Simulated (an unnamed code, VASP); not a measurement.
## Two plane-wave programs on AlN

```
Al N
1.0
     3.19396    0.00000    0.00000
    -1.59698    2.76605    0.00000
     0.00000    0.00000    3.99817
Al N
2 2
Direct
  0.33333 0.66667 0.75000
  0.66667 0.33333 0.25000
  0.33333 0.66667 0.25000
  0.66667 0.33333 0.75000
```

Change from the starting cell: mode 4 frozen in at +0.000 Å, equal normal strain along x, y and z -0.0250.

Alike in both runs: task single point; functional LDA; k mesh 9 × 9 × 6; occupations gaussian, width 0.05 eV; no spin polarisation.

|  | VASP | unnamed code |
| --- | --- | --- |
| version | VASP 6.6.1 | unnamed code |
| potentials or method | VASP PAW LDA potentials, release 64 (Al, N), cutoff 520 eV | scalar-relativistic, plane waves, PAW |
| valence electrons in the cell | 16 | 16 |

|  | VASP | unnamed code | unnamed code less VASP |
| --- | --- | --- | --- |
| gap on the k mesh at the Fermi level (eV) | 4.11 | 4.13 | +0.017 |
| least direct gap on the mesh (eV) | 4.18 | 4.17 | -0.010 |
| pressure (GPa) | 20.8 | 19.9 | -0.95 |
| traceless stress, the component that is largest in VASP (GPa) | -2.23 | -2.04 | +0.187 |

LDA's correlation is that of Perdew and Zunger in VASP and of Perdew and Wang (1992) in the unnamed code.

How long it took:

- unnamed code: 0.6 s of wall time on 1 thread of an AMD EPYC 9R45 (Zen 5), started by `dft run input.yaml --threads 1 --pin off --max-ram 2048MiB --backend cpu --events-out ev --progress --plain --runs-dir out`.

Each run was timed once on a shared host, so it is rough. A run may also have computed things that aren't shown. The unnamed code was a development build. These times show the scale of the cost.
